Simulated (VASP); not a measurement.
# SnP4 (P-43m) in VASP: single point with PBE

Aim: the single point of SnP4 with PBE.

All numbers are computed with VASP 6.6.1; they aren't measurements. Logs are shortened: lines on timing, memory, paths and dates and some standing lists are left out, and cuts for length are marked.

## (1) The cell of the first run

Symmetry: P-43m, No. 215, cubic system. Conventional cell: a = 4.934 Å, b = 4.934 Å, c = 4.934 Å, α = 90.00°, β = 90.00°, γ = 90.00°. Within 3.8 Å of Sn (site symmetry -43m) lie 4 P at 2.89 Å. Within 3.0 Å of P (site symmetry 3m) lie 3 P at 2.27 Å and 1 Sn at 2.89 Å.

The cell was generated, and may not be a known phase.

## (2) Single point, PBE

File INCAR:

```
ALGO = Normal
EDIFF = 1E-6
ENCUT = 500
GGA = PE
GGA_COMPAT = False
ISIF = 2
ISMEAR = 0
LASPH = True
LCHARG = False
LREAL = False
LWAVE = False
NBANDS = 25
NELM = 120
PREC = Accurate
SIGMA = 0.2
```

File KPOINTS:

```
k-points
0
Gamma
  3 3 3
```

File POSCAR:

```
SnP4
1.0
    4.9335885914      0.0000000000      0.0000000000
    0.0000000000      4.9335885914      0.0000000000
    0.0000000000      0.0000000000      4.9335885914
Sn P
1 4
Direct
    0.0000000000      0.0000000000      0.0000000000
    0.3376398759      0.3376398759      0.3376398759
    0.6623601241      0.6623601241      0.3376398759
    0.3376398759      0.6623601241      0.6623601241
    0.6623601241      0.3376398759      0.6623601241
```

Potentials or basis: VASP PAW PBE potentials, release 64 (Sn_d, P).

Run with:

```sh
$ cat potpaw_PBE.64/Sn_d/POTCAR potpaw_PBE.64/P/POTCAR > POTCAR
$ mpirun -np 1 vasp_std > vasp.out
```

OUTCAR:

```text
EDIFF = 1E-6
   ENCUT = 500
   GGA = PE
   ISIF = 2
   ISMEAR = 0
   LASPH = True
   LREAL = False
   NELM = 120
   PREC = Accurate

 ion  position               nearest neighbor table
   1  0.000  0.000  0.000-   2 2.89   3 2.89   4 2.89   5 2.89
   2  0.338  0.338  0.338-   3 2.27   4 2.27   5 2.27   1 2.89
   3  0.662  0.662  0.338-   2 2.27   4 2.27   5 2.27   1 2.89
   4  0.338  0.662  0.662-   2 2.27   3 2.27   5 2.27   1 2.89
   5  0.662  0.338  0.662-   2 2.27   3 2.27   4 2.27   1 2.89

  LATTYP: Found a simple cubic cell.
 ALAT       =     4.9335885914

  Lattice vectors:

 A1 = (   4.9335885914,   0.0000000000,   0.0000000000)
 A2 = (   0.0000000000,   4.9335885914,   0.0000000000)
 A3 = (   0.0000000000,   0.0000000000,   4.9335885914)

Analysis of symmetry for initial positions (statically):
=====================================================================
 Subroutine PRICEL returns:
 Original cell was already a primitive cell.

 Routine SETGRP: Setting up the symmetry group for a
 simple cubic supercell.

 Subroutine GETGRP returns: Found 24 space group operations
 (whereof 24 operations were pure point group operations)
 out of a pool of 48 trial point group operations.

The static configuration has the point symmetry T_d .

Analysis of symmetry for dynamics (positions and initial velocities):
=====================================================================
 Subroutine PRICEL returns:
 Original cell was already a primitive cell.

 Routine SETGRP: Setting up the symmetry group for a
 simple cubic supercell.

 Subroutine GETGRP returns: Found 24 space group operations
 (whereof 24 operations were pure point group operations)
 out of a pool of 48 trial point group operations.

The dynamic configuration has the point symmetry T_d .

 Subroutine INISYM returns: Found 24 space group operations
 (whereof 24 operations are pure point group operations),
 and found     1 'primitive' translations

----------------------------------------------------------------------------------------

                                     Primitive cell

  volume of cell :     120.0850

  direct lattice vectors                    reciprocal lattice vectors
     4.933588591  0.000000000  0.000000000     0.202692215  0.000000000  0.000000000
     0.000000000  4.933588591  0.000000000     0.000000000  0.202692215  0.000000000
     0.000000000  0.000000000  4.933588591     0.000000000  0.000000000  0.202692215

  length of vectors
     4.933588591  4.933588591  4.933588591     0.202692215  0.202692215  0.202692215

  position of ions in fractional coordinates (direct lattice)
     0.000000000  0.000000000  0.000000000
     0.337639876  0.337639876  0.337639876
     0.662360124  0.662360124  0.337639876
     0.337639876  0.662360124  0.662360124
     0.662360124  0.337639876  0.662360124

  ion indices of the primitive-cell ions
   primitive index   ion index
                 1           1
                 2           2
                 3           3
                 4           4
                 5           5

----------------------------------------------------------------------------------------

 KPOINTS: k-points

Automatic generation of k-mesh.
 Grid dimensions read from file:
 generate k-points for:    3    3    3

 Generating k-lattice:

  Cartesian coordinates                     Fractional coordinates (reciprocal lattice)
     0.067564072  0.000000000  0.000000000     0.333333333  0.000000000  0.000000000
     0.000000000  0.067564072  0.000000000     0.000000000  0.333333333  0.000000000
     0.000000000  0.000000000  0.067564072     0.000000000  0.000000000  0.333333333

  Length of vectors
     0.067564072  0.067564072  0.067564072

  Shift w.r.t. Gamma in fractional coordinates (k-lattice)
     0.000000000  0.000000000  0.000000000

 Subroutine IBZKPT returns following result:
 ===========================================

 Found      4 irreducible k-points:

 Following reciprocal coordinates:
            Coordinates               Weight
  0.000000  0.000000  0.000000      1.000000
  0.333333  0.000000  0.000000      6.000000
  0.333333  0.333333  0.000000     12.000000
  0.333333  0.333333  0.333333      8.000000
   k-points           NKPTS =      4   k-points in BZ     NKDIM =      4   number of bands    NBANDS=     25
   number of dos      NEDOS =    301   number of ions     NIONS =      5
   total plane-waves  NPLWV =  46656
   dimension x,y,z NGX =    36 NGY =   36 NGZ =   36
   dimension x,y,z NGXF=    72 NGYF=   72 NGZF=   72
   ions per type =               1   4
   NGX,Y,Z   is equivalent  to a cutoff of  12.13, 12.13, 12.13 a.u.
   NGXF,Y,Z  is equivalent  to a cutoff of  24.26, 24.26, 24.26 a.u.
 SYSTEM =  unknown system
   PREC   = accura    normal or accurate (medium, high low for compatibility)
   ISTART =      0    job   : 0-new  1-cont  2-samecut
   ICHARG =      2    charge: 1-file 2-atom 10-const
   ISPIN  =      1    spin polarized calculation?
   LNONCOLLINEAR =      F non collinear calculations
   LSORBIT =      F    spin-orbit coupling
   LASPH  =      T    aspherical Exc in radial PAW
   ENCUT  =  500.0 eV  36.75 Ry    6.06 a.u.   9.00  9.00  9.00*2*pi/ulx,y,z
   NELM   =    120;   NELMIN=  2; NELMDL= -5     # of ELM steps
   EDIFF  = 0.1E-05   stopping-criterion for ELM
   LREAL  =      F    real-space projection
   EDIFFG = 0.1E-04   stopping-criterion for IOM
   NSW    =      0    number of steps for IOM
   IBRION =     -1    ionic relax: 0-MD 1-quasi-New 2-CG
   NFREE  =      0    steps in history (QN), initial steepest desc. (CG)
   ISIF   =      2    stress and relaxation
   ISYM   =      2    0-nonsym 1-usesym 2-fastsym
   POTIM  = 0.5000    time-step for ionic-motion
   TEBEG  =    0.0;   TEEND  =   0.0 temperature during run
   PSTRESS=    0.0 pullay stress
   NELECT =      34.0000    total number of electrons
   NUPDOWN=      -1.0000    fix difference up-down
   EMIN   =  10.00;   EMAX   =-10.00  energy-range for DOS
   EFERMI =   0.00;   METHOD = LEGACY
   ISMEAR =     0;   SIGMA  =   0.20  broadening in eV -4-tet -1-fermi 0-gaus
   EFERMI_NEDOS =   21; number of points for ismear=-14 and -15
   IALGO  =     38    algorithm
   IMIX   =      4    mixing-type and parameters
     AMIX     =   0.40;   BMIX     =  1.00
     AMIX_MAG =   1.60;   BMIX_MAG =  1.00
  volume/ion in A,a.u.               =      24.02       162.07
  Fermi-wavevector in a.u.,A,eV,Ry     =   1.074991  2.031439 15.722973  1.155606
  Thomas-Fermi vector in A             =   2.210835
   LORBIT       =      0    0 simple, 1 ext, 2 COOP (PROOUT), +10 PAW based schemes
   GGA     = PE    functional components
   LHFCALC =     F    Hartree Fock is set to
   AEXX    =    0.0000 exact exchange contribution
   IVDW    =     0    specifies the selected vdW correction
   LEPSILON=     F    determine dielectric tensor
   LRPA    =     F    only Hartree local field effects (RPA)
 non-spin polarized calculation
 Gauss-broadening in eV      SIGMA  =   0.20
  energy-cutoff  :      500.00
  volume of cell :      120.09
 maximum number of plane-waves:      3058
 NGX is ok and might be reduce to    36

 number of electron      33.9999990 magnetization

 Free energy of the ion-electron system (eV)
  ---------------------------------------------------
  ext. energy  EPLUGINS =         0.00000000
  ---------------------------------------------------
  free energy    TOTEN  =       -22.87744059 eV

  energy without entropy =      -22.82248072  energy(sigma->0) =      -22.84996066

 E-fermi :   5.6447     XC(G=0):  -9.2841

 val. band max:        5.6400718558   @ k =   0.3333   0.0000   0.0000
 cond. band min:       5.8786826196   @ k =   0.3333   0.3333   0.3333
 fundamental gap:      0.2386107639
 Fermi energy:         5.6446686187

 k-point     1 :       0.0000    0.0000    0.0000
  band No.  band energies     occupation
      1     -16.5821      2.00000
      2     -16.5821      2.00000
      3     -16.5821      2.00000
      4     -16.5695      2.00000
      5     -16.5695      2.00000
      6     -10.2339      2.00000
      7      -3.7902      2.00000
      8      -3.7902      2.00000
      9      -3.7902      2.00000
     10      -3.2236      2.00000
     11       1.5163      2.00000
     12       1.5163      2.00000
     13       2.1024      2.00000
     14       2.1024      2.00000
     15       2.1024      2.00000
     16       2.5595      2.00000
     17       6.2684      0.00001
     18       6.2684      0.00001
     19       6.2684      0.00001
     20       6.8097      0.00000
     21       6.8097      0.00000
     22       6.8097      0.00000
     23      10.2612      0.00000
     24      10.2653      0.00000
     25      10.2821      0.00000

 k-point     2 :       0.3333    0.0000    0.0000
  band No.  band energies     occupation
      1     -16.5828      2.00000
      2     -16.5828      2.00000
      3     -16.5821      2.00000
      4     -16.5695      2.00000
      5     -16.5678      2.00000
      6     -10.1171      2.00000
      7      -4.9983      2.00000
      8      -3.6857      2.00000
      9      -3.6857      2.00000
     10      -1.7978      2.00000
     11       0.1763      2.00000
     12       1.5516      2.00000
     13       1.5516      2.00000
     14       1.7293      2.00000
     15       2.6790      2.00000
     16       3.4894      2.00000
     17       5.6401      1.02593
     18       6.3103      0.00000
     19       6.3103      0.00000
     20       6.9994      0.00000
     21       7.6024      0.00000
     22       7.6024      0.00000
     23       8.6288      0.00000
     24       9.8720      0.00000
     25       9.8720      0.00000

 k-point     3 :       0.3333    0.3333    0.0000
  band No.  band energies     occupation
      1     -16.5837      2.00000
      2     -16.5827      2.00000
      3     -16.5827      2.00000
      4     -16.5686      2.00000
      5     -16.5669      2.00000
      6     -10.0153      2.00000
      7      -4.7798      2.00000
      8      -4.4111      2.00000
      9      -3.7954      2.00000
     10      -1.5582      2.00000
     11      -0.0324      2.00000
     12       1.4758      2.00000
     13       1.7442      2.00000
     14       2.4306      2.00000
     15       3.0609      2.00000
     16       3.2271      2.00000
     17       4.8663      2.00000
     18       5.4251      1.87951
     19       5.9320      0.04220
     20       7.3500      0.00000
     21       7.5013      0.00000
     22       8.4485      0.00000
     23       9.3706      0.00000
     24      10.2303      0.00000
     25      10.4361      0.00000

 k-point     4 :       0.3333    0.3333    0.3333
  band No.  band energies     occupation
      1     -16.5835      2.00000
      2     -16.5834      2.00000
      3     -16.5834      2.00000
      4     -16.5669      2.00000
      5     -16.5669      2.00000
      6      -9.9274      2.00000
      7      -4.5873      2.00000
      8      -4.2637      2.00000
      9      -4.2637      2.00000
     10      -2.1183      2.00000
     11       0.6723      2.00000
     12       0.6723      2.00000
     13       0.9494      2.00000
     14       2.5415      2.00000
     15       3.5527      2.00000
     16       3.5527      2.00000
     17       5.8787      0.09798
     18       6.3224      0.00000
     19       6.3224      0.00000
     20       7.8579      0.00000
     21       7.8739      0.00000
     22       7.8739      0.00000
     23       9.3532      0.00000
     24       9.3532      0.00000
     25       9.7555      0.00000

------------------------ aborting loop because EDIFF is reached ----------------------------------------

  FORCE on cell =-STRESS in cart. coord.  units (eV):
  Direction    XX          YY          ZZ          XY          YZ          ZX
  --------------------------------------------------------------------------------------
  -------------------------------------------------------------------------------------
  Total        0.4008199      0.4008199      0.4008199      0.0000000     -0.0000000      0.0000000
  in kB        5.3477500      5.3477500      5.3477500      0.0000000     -0.0000000      0.0000000
  external PRESSURE =       5.3477500 kB  Pullay stress =       0.0000000 kB

 VOLUME and BASIS-vectors are now :
 -----------------------------------------------------------------------------
  energy-cutoff  :      500.00
  volume of cell :      120.09
      direct lattice vectors                 reciprocal lattice vectors
     4.933588591  0.000000000  0.000000000     0.202692215  0.000000000  0.000000000
     0.000000000  4.933588591  0.000000000     0.000000000  0.202692215  0.000000000
     0.000000000  0.000000000  4.933588591     0.000000000  0.000000000  0.202692215

 POSITION                                       TOTAL-FORCE (eV/Angst)
 -----------------------------------------------------------------------------------
      0.00000      0.00000      0.00000        -0.000000      0.000000     -0.000000
      1.66578      1.66578      1.66578         0.087150      0.087150      0.087150
      3.26781      3.26781      1.66578        -0.087150     -0.087150      0.087150
      1.66578      3.26781      3.26781         0.087150     -0.087150     -0.087150
      3.26781      1.66578      3.26781        -0.087150      0.087150     -0.087150
 -----------------------------------------------------------------------------------
    total drift:                               -0.000000     -0.000000     -0.000000

  FREE ENERGIE OF THE ION-ELECTRON SYSTEM (eV)
  ---------------------------------------------------
  free  energy   TOTEN  =       -22.8774405926 eV

  energy  without entropy=      -22.8224807236  energy(sigma->0) =      -22.84996066
```

Wall time 8 s (1 thread of Intel Xeon (Emerald Rapids), shared host); peak memory 0.2 GiB.

What came out:

```
Free energy            : -22.8774 eV
Pressure               : 0.5 GPa
Largest force          : 0.151 eV/Å
Band gap on the k mesh : zero (bands 17 and 18 overlap by 0.84 eV)
```

Forces in eV/Å, atoms in the order of the input:
```
Sn   0.000  0.000  0.000
P    0.087  0.087  0.087
P   -0.087 -0.087  0.087
P    0.087 -0.087 -0.087
P   -0.087  0.087 -0.087
```

Levels at points of the mesh, in eV from the Fermi level:
| k point | band 13 | band 14 | band 15 | band 16 | band 17 | band 18 | band 19 | band 20 |
| --- | --- | --- | --- | --- | --- | --- | --- | --- |
| (0.00, 0.00, 0.00) | -3.54 | -3.54 | -3.54 | -3.09 | 0.62 | 0.62 | 0.62 | 1.17 |

Caveat: the k points lie up to 0.42 Å⁻¹ apart, too coarse for converged energies and pressures of a metal; spin-orbit coupling is left out, which moves the levels of the heavy elements.

The gap in the log of VASP goes by the Fermi energy; the results here count the filled bands.